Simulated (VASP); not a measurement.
# ZrSi3O8 (P-42m) in VASP: relaxation of cell and atoms with PBE

Aim: the relaxation of cell and atoms of ZrSi3O8 with PBE.

Everything below comes from runs of VASP 6.6.1. Logs are shortened: lines on timing, memory, paths and dates and some standing lists are left out, and cuts for length are marked.

### Step 1. The cell of the first run

The structure is tetragonal, space group P-42m (No. 111). Conventional cell: a = 4.258 Å, b = 4.258 Å, c = 8.506 Å, α = 90.00°, β = 90.00°, γ = 90.00°. Zr (site symmetry -42m) has 4 O at 1.96 Å within 2.6 Å. Within 2.2 Å of Si (site symmetry 222) lie 4 O at 1.69 Å. Within 2.2 Å of Si (site symmetry -42m) lie 4 O at 1.63 Å. Within 2.2 Å of O (site symmetry m) lie 1 Si at 1.63 Å and 1 Zr at 1.96 Å. O (site symmetry m) has 2 Si at 1.69 Å within 2.2 Å.

### Step 2. Relaxation of cell and atoms, PBE

INCAR

```
SYSTEM = ZrSi3O8
PREC     = Accurate       ! precision mode
ENCUT    = 600            ! plane-wave cutoff, eV
EDIFF    = 1E-6           ! SCF threshold, eV
ISMEAR   = 0              ! smearing method
SIGMA    = 0.02           ! smearing width, eV
LREAL    = .False.        ! projectors in reciprocal space
LASPH    = .True.         ! aspherical terms in the spheres
NELM     = 80             ! most SCF steps
ALGO     = Normal         ! electronic algorithm
ISIF     = 3              ! what is computed and relaxed
LWAVE    = .False.        ! write WAVECAR
LCHARG   = .False.        ! write CHGCAR
GGA      = PE             ! functional
IBRION   = 2              ! ionic algorithm
NSW      = 100            ! ionic steps
EDIFFG   = -0.01          ! ionic threshold
```

KPOINTS

```
Automatic mesh
0
Gamma
  6 6 4
  0 0 0
```

POSCAR

```
ZrSi3O8
1.0
    4.2579414746      0.0000000000      0.0000000000
    0.0000000000      4.2579414746      0.0000000000
    0.0000000000      0.0000000000      8.5059325824
Zr Si O
1 3 8
Direct
    0.5000000000      0.5000000000      0.5000000000
    0.5000000000      0.0000000000      0.0000000000
    0.0000000000      0.5000000000      0.0000000000
    0.0000000000      0.0000000000      0.5000000000
    0.7823868992      0.2176131008      0.3853066191
    0.2176131008      0.7823868992      0.3853066191
    0.7493082796      0.2506917204      0.9106005233
    0.2506917204      0.7493082796      0.9106005233
    0.7823868992      0.7823868992      0.6146933809
    0.2176131008      0.2176131008      0.6146933809
    0.7493082796      0.7493082796      0.0893994767
    0.2506917204      0.2506917204      0.0893994767
```

Potentials or basis: VASP PAW PBE potentials, release 64 (Zr_sv, Si, O).

The run is started by

```sh
cat potpaw_PBE.64/Zr_sv/POTCAR potpaw_PBE.64/Si/POTCAR potpaw_PBE.64/O/POTCAR > POTCAR
mpirun -np 1 vasp_std > vasp.out
```

OUTCAR:

```text
SYSTEM = ZrSi3O8
   PREC = Accurate
   ENCUT = 600
   EDIFF = 1E-6
   ISMEAR = 0
   LREAL = .False.
   LASPH = .True.
   NELM = 80
   ISIF = 3
   GGA = PE
   IBRION = 2
   NSW = 100
   EDIFFG = -0.01

 ion  position               nearest neighbor table
   1  0.500  0.500  0.500-   5 1.96   6 1.96   9 1.96  10 1.96   4 3.01   4 3.01   4 3.01   4 3.01

   2  0.500  0.000  0.000-   7 1.69   8 1.69  11 1.69  12 1.69   3 3.01   3 3.01   3 3.01   3 3.01

   3  0.000  0.500  0.000-   7 1.69   8 1.69  11 1.69  12 1.69   2 3.01   2 3.01   2 3.01   2 3.01

   4  0.000  0.000  0.500-   5 1.63   6 1.63   9 1.63  10 1.63   1 3.01   1 3.01   1 3.01   1 3.01

   5  0.782  0.218  0.385-   4 1.63   1 1.96
   6  0.218  0.782  0.385-   4 1.63   1 1.96
   7  0.749  0.251  0.911-   2 1.69   3 1.69
   8  0.251  0.749  0.911-   2 1.69   3 1.69
   9  0.782  0.782  0.615-   4 1.63   1 1.96
  10  0.218  0.218  0.615-   4 1.63   1 1.96
  11  0.749  0.749  0.089-   2 1.69   3 1.69
  12  0.251  0.251  0.089-   2 1.69   3 1.69

  LATTYP: Found a simple tetragonal cell.
 ALAT       =     4.2579414746
 C/A-ratio  =     1.9976631039

  Lattice vectors:

 A1 = (   4.2579414746,   0.0000000000,   0.0000000000)
 A2 = (   0.0000000000,   4.2579414746,   0.0000000000)
 A3 = (   0.0000000000,   0.0000000000,   8.5059325824)

Analysis of symmetry for initial positions (statically):
=====================================================================
 Subroutine PRICEL returns:
 Original cell was already a primitive cell.

 Routine SETGRP: Setting up the symmetry group for a
 simple tetragonal supercell.

 Subroutine GETGRP returns: Found  8 space group operations
 (whereof  8 operations were pure point group operations)
 out of a pool of 16 trial point group operations.

The static configuration has the point symmetry D_2d.

Analysis of symmetry for dynamics (positions and initial velocities):
=====================================================================
 Subroutine PRICEL returns:
 Original cell was already a primitive cell.

 Routine SETGRP: Setting up the symmetry group for a
 simple tetragonal supercell.

 Subroutine GETGRP returns: Found  8 space group operations
 (whereof  8 operations were pure point group operations)
 out of a pool of 16 trial point group operations.

The dynamic configuration has the point symmetry D_2d.

 Subroutine INISYM returns: Found  8 space group operations
 (whereof  8 operations are pure point group operations),
 and found     1 'primitive' translations

----------------------------------------------------------------------------------------

                                     Primitive cell

  volume of cell :     154.2131

  direct lattice vectors                    reciprocal lattice vectors
     4.257941475  0.000000000  0.000000000     0.234855271  0.000000000  0.000000000
     0.000000000  4.257941475  0.000000000     0.000000000  0.234855271  0.000000000
     0.000000000  0.000000000  8.505932582     0.000000000  0.000000000  0.117565004

  length of vectors
     4.257941475  4.257941475  8.505932582     0.234855271  0.234855271  0.117565004

  position of ions in fractional coordinates (direct lattice)
     0.500000000  0.500000000  0.500000000
     0.500000000  0.000000000  0.000000000
     0.000000000  0.500000000  0.000000000
     0.000000000  0.000000000  0.500000000
     0.782386899  0.217613101  0.385306619
     0.217613101  0.782386899  0.385306619
     0.749308280  0.250691720  0.910600523
     0.250691720  0.749308280  0.910600523
     0.782386899  0.782386899  0.614693381
     0.217613101  0.217613101  0.614693381
     0.749308280  0.749308280  0.089399477
     0.250691720  0.250691720  0.089399477

  ion indices of the primitive-cell ions
   primitive index   ion index
                 1           1
                 2           2
                 3           3
                 4           4
                 5           5
                 6           6
                 7           7
                 8           8
                 9           9
                10          10
                11          11
                12          12

----------------------------------------------------------------------------------------

 KPOINTS: Automatic mesh

Automatic generation of k-mesh.
 Grid dimensions read from file:
 generate k-points for:    6    6    4

 Generating k-lattice:

  Cartesian coordinates                     Fractional coordinates (reciprocal lattice)
     0.039142545  0.000000000  0.000000000     0.166666667  0.000000000  0.000000000
     0.000000000  0.039142545  0.000000000     0.000000000  0.166666667  0.000000000
     0.000000000  0.000000000  0.029391251     0.000000000  0.000000000  0.250000000

  Length of vectors
     0.039142545  0.039142545  0.029391251

  Shift w.r.t. Gamma in fractional coordinates (k-lattice)
     0.000000000  0.000000000  0.000000000

 Subroutine IBZKPT returns following result:
 ===========================================

 Found     30 irreducible k-points:

 Following reciprocal coordinates:
            Coordinates               Weight
  0.000000  0.000000  0.000000      1.000000
  0.166667  0.000000  0.000000      4.000000
  0.333333  0.000000  0.000000      4.000000
  0.500000  0.000000  0.000000      2.000000
  0.166667  0.166667  0.000000      4.000000
  0.333333  0.166667  0.000000      8.000000
[... 16 lines left out ...]
  0.333333  0.000000  0.500000      4.000000
  0.500000  0.000000  0.500000      2.000000
 [... further k-points ...]
   k-points           NKPTS =     30   k-points in BZ     NKDIM =     30   number of bands    NBANDS=     43
   number of dos      NEDOS =    301   number of ions     NIONS =     12
   total plane-waves  NPLWV =  90720
   dimension x,y,z NGX =    36 NGY =   36 NGZ =   70
   dimension x,y,z NGXF=    72 NGYF=   72 NGZF=  140
   ions per type =               1   3   8
   NGX,Y,Z   is equivalent  to a cutoff of  14.06, 14.06, 13.68 a.u.
   NGXF,Y,Z  is equivalent  to a cutoff of  28.11, 28.11, 27.36 a.u.
 SYSTEM =  ZrSi3O8
   PREC   = accura    normal or accurate (medium, high low for compatibility)
   ISTART =      0    job   : 0-new  1-cont  2-samecut
   ICHARG =      2    charge: 1-file 2-atom 10-const
   ISPIN  =      1    spin polarized calculation?
   LNONCOLLINEAR =      F non collinear calculations
   LSORBIT =      F    spin-orbit coupling
   LASPH  =      T    aspherical Exc in radial PAW
   ENCUT  =  600.0 eV  44.10 Ry    6.64 a.u.   8.50  8.50 16.99*2*pi/ulx,y,z
   NELM   =     80;   NELMIN=  2; NELMDL= -5     # of ELM steps
   EDIFF  = 0.1E-05   stopping-criterion for ELM
   LREAL  =      F    real-space projection
   EDIFFG = -.1E-01   stopping-criterion for IOM
   NSW    =    100    number of steps for IOM
   IBRION =      2    ionic relax: 0-MD 1-quasi-New 2-CG
   NFREE  =      1    steps in history (QN), initial steepest desc. (CG)
   ISIF   =      3    stress and relaxation
   ISYM   =      2    0-nonsym 1-usesym 2-fastsym
   POTIM  = 0.5000    time-step for ionic-motion
   TEBEG  =    0.0;   TEEND  =   0.0 temperature during run
   PSTRESS=    0.0 pullay stress
   NELECT =      72.0000    total number of electrons
   NUPDOWN=      -1.0000    fix difference up-down
   EMIN   =  10.00;   EMAX   =-10.00  energy-range for DOS
   EFERMI =   0.00;   METHOD = LEGACY
   ISMEAR =     0;   SIGMA  =   0.02  broadening in eV -4-tet -1-fermi 0-gaus
   EFERMI_NEDOS =   21; number of points for ismear=-14 and -15
   IALGO  =     38    algorithm
   IMIX   =      4    mixing-type and parameters
     AMIX     =   0.40;   BMIX     =  1.00
     AMIX_MAG =   1.60;   BMIX_MAG =  1.00
  volume/ion in A,a.u.               =      12.85        86.72
  Fermi-wavevector in a.u.,A,eV,Ry     =   1.270024  2.399997 21.945663  1.612961
  Thomas-Fermi vector in A             =   2.403034
   LORBIT       =      0    0 simple, 1 ext, 2 COOP (PROOUT), +10 PAW based schemes
   GGA     = PE    functional components
   LHFCALC =     F    Hartree Fock is set to
   AEXX    =    0.0000 exact exchange contribution
   IVDW    =     0    specifies the selected vdW correction
   LEPSILON=     F    determine dielectric tensor
   LRPA    =     F    only Hartree local field effects (RPA)
 conjugate gradient relaxation of ions
 non-spin polarized calculation
 Gauss-broadening in eV      SIGMA  =   0.02
  energy-cutoff  :      600.00
  volume of cell :      154.21
 maximum number of plane-waves:      5178
 NGX is ok and might be reduce to    36
   NGX = 17   NGY = 17   NGZ = 33

--------------------------------------- Ionic step        1  -------------------------------------------

 number of electron      72.0000010 magnetization

 Free energy of the ion-electron system (eV)
  ---------------------------------------------------
  ext. energy  EPLUGINS =         0.00000000
  ---------------------------------------------------
  free energy    TOTEN  =       -95.69078557 eV

  energy without entropy =      -95.69078557  energy(sigma->0) =      -95.69078557

------------------------ aborting loop because EDIFF is reached ----------------------------------------

  FORCE on cell =-STRESS in cart. coord.  units (eV):
  Direction    XX          YY          ZZ          XY          YZ          ZX
  --------------------------------------------------------------------------------------
  -------------------------------------------------------------------------------------
  Total        0.2535386      0.2535386      0.0777178      0.0000000      0.0000000      0.0000000
  in kB        2.6341071      2.6341071      0.8074387      0.0000000      0.0000000      0.0000000
  external PRESSURE =       2.0252176 kB  Pullay stress =       0.0000000 kB
[... 123 lines left out ...]
  energy  without entropy=      -95.6909661248  energy(sigma->0) =      -95.69096612

--------------------------------------- Ionic step        4  -------------------------------------------

 number of electron      72.0000011 magnetization

 Free energy of the ion-electron system (eV)
  ---------------------------------------------------
  ext. energy  EPLUGINS =         0.00000000
  ---------------------------------------------------
  free energy    TOTEN  =       -95.69103895 eV

  energy without entropy =      -95.69103895  energy(sigma->0) =      -95.69103895

 E-fermi :   2.2883     XC(G=0):  -9.6289

 val. band max:        2.1882729602   @ k =   0.3333   0.0000   0.0000
 cond. band min:       6.3044378390   @ k =   0.0000   0.0000   0.0000
 fundamental gap:      4.1161648788
 Fermi energy:         2.2883444710

 k-point     1 :       0.0000    0.0000    0.0000
  band No.  band energies     occupation
      1     -45.1149      2.00000
      2     -23.5598      2.00000
      3     -23.5598      2.00000
      4     -23.4708      2.00000
      5     -17.1149      2.00000
      6     -16.3111      2.00000
[... 1093 lines left out ...]
     42       9.6097      0.00000
     43       9.6971      0.00000

 [... further k-points ...]

------------------------ aborting loop because EDIFF is reached ----------------------------------------

  FORCE on cell =-STRESS in cart. coord.  units (eV):
  Direction    XX          YY          ZZ          XY          YZ          ZX
  --------------------------------------------------------------------------------------
  -------------------------------------------------------------------------------------
  Total       -0.0056435     -0.0056435     -0.1113146      0.0000000     -0.0000000      0.0000000
  in kB       -0.0586001     -0.0586001     -1.1558536      0.0000000     -0.0000000      0.0000000
  external PRESSURE =      -0.4243513 kB  Pullay stress =       0.0000000 kB
[... 27 lines left out ...]
  FREE ENERGIE OF THE ION-ELECTRON SYSTEM (eV)
  ---------------------------------------------------
  free  energy   TOTEN  =       -95.6910389516 eV

  energy  without entropy=      -95.6910389516  energy(sigma->0) =      -95.69103895

 reached required accuracy - stopping structural energy minimisation
```

It took 12 min on 1 thread of AMD EPYC 7R13, shared host; peak memory 0.4 GiB.

Results:

```yaml
Free_energy: -95.6910 eV
Relaxed_volume: 12.86 Å³/atom
Relaxed_cell: a = 4.260 Å, b = 4.260 Å, c = 8.504 Å, α = 90.00°, β = 90.00°, γ = 90.00°
Space_group_after_relaxing_to_0.1_Å: P-42m (No. 111)
Energy_gained_by_relaxing: 0.0 meV/atom
Ionic_steps: 4
Pressure_after_relaxing: 0.0 GPa
Largest_force_after_relaxing: 0.007 eV/Å
Band_gap_on_the_k_mesh: 4.12 eV (least direct gap 4.34 eV)
```

Forces on the atoms (eV/Å):
```
Zr   0.000  0.000  0.000
Si   0.000  0.000  0.000
Si   0.000  0.000  0.000
Si   0.000  0.000  0.000
O   -0.003  0.003 -0.006
O    0.003 -0.003 -0.006
O    0.000  0.000  0.000
O    0.000  0.000  0.000
O   -0.003 -0.003  0.006
O    0.003  0.003  0.006
O    0.000  0.000  0.000
O    0.000  0.000  0.000
```

Stress tensor (GPa, compression positive):
```
-0.01  0.00  0.00
 0.00 -0.01  0.00
 0.00  0.00 -0.12
```

Step by step:
| step | energy change (eV) | largest force (eV/Å) | pressure (GPa) | volume (Å³) |
| --- | --- | --- | --- | --- |
| 1 | 0.0000 | 0.0454 | 0.20 | 154.21 |
| 2 | 0.0002 | 0.0404 | -0.42 | 154.58 |
| 3 | -0.0002 | 0.0122 | -0.06 | 154.36 |
| 4 | -0.0003 | 0.0068 | -0.04 | 154.30 |

Final structure:
```xyz
12
Lattice="4.2597 0.0000 0.0000 0.0000 4.2597 0.0000 0.0000 0.0000 8.5037" Properties=species:S:1:pos:R:3 pbc="T T T"
Zr    2.1298    2.1298    4.2518
Si    2.1298    4.2597    8.5037
Si    0.0000    2.1298    8.5037
Si    0.0000    4.2597    4.2518
O     3.3329    0.9267    3.2750
O     0.9267    3.3329    3.2750
O     3.1918    1.0679    7.7438
O     1.0679    3.1918    7.7438
O     3.3329    3.3329    5.2287
O     0.9267    0.9267    5.2287
O     3.1918    3.1918    0.7599
O     1.0679    1.0679    0.7599
```
